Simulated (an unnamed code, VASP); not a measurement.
**Sn in VASP and in the unnamed code**

File INCAR:

```
PREC = Accurate
ENCUT = 500
EDIFF = 1E-6
ISMEAR = -1
SIGMA = 0.03
LREAL = False
LASPH = True
NELM = 120
ALGO = Normal
ISIF = 2
LWAVE = False
LCHARG = True
LELF = True
LVHAR = True
NBANDS = 21
GGA_COMPAT = False
```

KPOINTS

```
Automatic mesh
0
Gamma
  9 9 9
```

Contents of POSCAR:

```
Sn
1.0
    0.0000000000      3.2456000000      3.2456000000
    3.2456000000      0.0000000000      3.2456000000
    3.2456000000      3.2456000000      0.0000000000
Sn
2
Direct
    0.5000000000      0.5000000000      0.5000000000
    0.7500000000      0.7500000000      0.7500000000
```

Input for the unnamed code:

```yaml
crystal:
  lattice:
    - [0.0, 3.2456, 3.2456]
    - [3.2456, 0.0, 3.2456]
    - [3.2456, 3.2456, 0.0]
  atoms:
    - { symbol: Sn, position: [0.5, 0.5, 0.5] }
    - { symbol: Sn, position: [0.75, 0.75, 0.75] }
kpoints:
  mp_grid: { grid: [9, 9, 9] }
  band_path:
    path:
      - [0.0, 0.0, 0.0]
      - [0.5, 0.0, 0.5]
      - [0.625, 0.25, 0.625]
      - [0.375, 0.375, 0.75]
      - [0.0, 0.0, 0.0]
      - [0.5, 0.5, 0.5]
      - [0.5, 0.25, 0.75]
      - [0.5, 0.0, 0.5]
    npoints: 5
scf:
  occupations: { method: fermi_dirac, width: 0.03 }
hamiltonian:
  xc: lda
  pseudopotentials: { kind: all_electron, lapw: { basis_error: 0.00025 } }
output:
  forces: true
  stress: true
  eigenvalues: true
```

Alike in both runs: task single point; functional LDA; k mesh 9 × 9 × 9; occupations fermi-dirac, width 0.03 eV; no spin polarisation.

|  | VASP | unnamed code |
| --- | --- | --- |
| version | VASP 6.6.1 | unnamed code |
| potentials or method | VASP PAW LDA potentials, release 64 (Sn_d), cutoff 500 eV | all-electron LAPW, scalar-relativistic |

```tsv
	VASP	unnamed code	unnamed code less VASP
pressure (GPa)	-0.4	-0.4	0.00
```

LDA's correlation is that of Perdew and Zunger in VASP and of Perdew and Wang (1992) in the unnamed code. The unnamed code ran all-electron here, and VASP with PAW potentials.

Time and hardware:

- unnamed code: 11 s of wall time on 1 thread of an Intel Xeon 6975P-C (Granite Rapids), started by `dft run input.yaml --threads 1 --pin off --max-ram 2048MiB --backend cpu --events-out ev --progress --plain --runs-dir out`.

Each run was timed once on a host shared with other jobs, which can slow it. A time includes anything else that the run computed. The unnamed code was a development build. These times show the scale of the cost.
